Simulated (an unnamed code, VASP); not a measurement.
Two plane-wave programs on Ti8O17

```
Ti O
1.0
     4.64354    4.64354    0.00000
    -4.64354    4.64354    0.00000
     0.00000    0.00000    5.92737
Ti O
8 17
Direct
  0.98570 0.49653 0.95992
  0.50130 0.01382 0.96859
  0.00030 0.99735 0.21819
  0.51214 0.51198 0.21761
  0.99993 0.50799 0.47382
  0.50310 0.01733 0.47131
  0.99685 0.01286 0.72069
  0.49612 0.51426 0.71746
  0.19266 0.42120 0.22221
  0.70517 0.01167 0.27221
  0.98467 0.20260 0.01681
  0.50831 0.71880 0.02148
  0.99408 0.79272 0.02213
  0.51603 0.30940 0.01576
  0.29203 0.00861 0.27619
  0.80187 0.51165 0.26377
  0.20533 0.50747 0.78049
  0.70298 0.02077 0.76884
  0.99929 0.21583 0.52383
  0.52265 0.73074 0.54291
  0.98357 0.80381 0.53182
  0.49389 0.31418 0.51062
  0.29174 0.01399 0.77818
  0.79609 0.49935 0.74589
  0.24177 0.61313 0.33333
```

Alike in both runs: functional PBE; k mesh 1 × 1 × 1; occupations fermi-dirac, width 0.01 eV; no spin polarisation.

The unnamed code relaxed the structure, and its values are those at the end. VASP's run is a single point on that final structure, the one shown.

```csv
,VASP,unnamed code
version,VASP 6.6.1,unnamed code
potentials or method,"VASP PAW PBE potentials, release 64 (Ti_sv, O_h)",plane-wave PAW DFT
plane-wave cutoff (eV),1000,420
valence electrons in the cell,198,198
```

VASP gave:

```
rms of the force components (eV/Å) : 0.036
```

Q: Estimate the unnamed code's values.

A: rms of the force components (eV/Å): 0.003.

With one functional, cell and mesh, what is left measures potentials, basis and numerics.

How long it took:

- unnamed code: 7.1 s of wall time on 8 threads of an Intel Xeon 6975P-C (Granite Rapids), started by `dft run input.yaml --threads 8 --pin off --max-ram 19783MiB --backend cpu --events-out ev --progress --plain --runs-dir out`.

Each run was timed once on a shared host, so it is rough. The unnamed code's time covers its whole relaxation, of 19 steps. The unnamed code was a development build.
